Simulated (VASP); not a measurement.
Write the native input for VASP 6.6.1 that does the following.

```yaml
Task: single point
Functional: LDA
Potentials_or_basis: VASP PAW LDA potentials, release 64 (Ir)
Cutoff: 500 eV
k_mesh: 14 × 14 × 14
Occupations: fermi-dirac, width 0.1 eV
Spin: no spin polarisation
Dipole_correction: no
Further_INCAR_settings: ALGO = Normal; EDIFF = 1e-06; NBANDS = 10
```

The structure of Ir lies in POSCAR:

```
Ir
1.0
    0.0000000000      1.9156000000      1.9156000000
    1.9156000000      0.0000000000      1.9156000000
    1.9156000000      1.9156000000      0.0000000000
Ir
1
Direct
    0.0000000000      0.0000000000      0.0000000000
```

These files were run (other wordings do the same):

INCAR

```
SYSTEM = Ir
  PREC = Accurate
  ENCUT = 500
  EDIFF = 1E-6
  ISMEAR = -1
  SIGMA = 0.1
  LREAL = .False.
  LASPH = .True.
  NELM = 120
  ALGO = Normal
  ISIF = 2
  LWAVE = .False.
  LCHARG = .False.
  GGA = CA
  NBANDS = 10
  GGA_COMPAT = .False.
```

KPOINTS

```
regular mesh
0
Gamma
  14 14 14
  0 0 0
```

Potentials or basis: VASP PAW LDA potentials, release 64 (Ir).

Command:

```console
$ cat potpaw_LDA.64/Ir/POTCAR > POTCAR
$ mpirun -np 1 vasp_std > vasp.out
```

Results of the run:

- Pressure: -3.4 GPa
- Band gap on the k mesh: zero (an odd number of electrons rules out a gap without spin polarisation)

Caveat: the cell stands under tension; spin-orbit coupling is left out, which moves the levels of the heavy elements.

It took 5.7 s on 1 thread of Intel Xeon 8481C, on a shared host, peak memory 0.13 GiB.
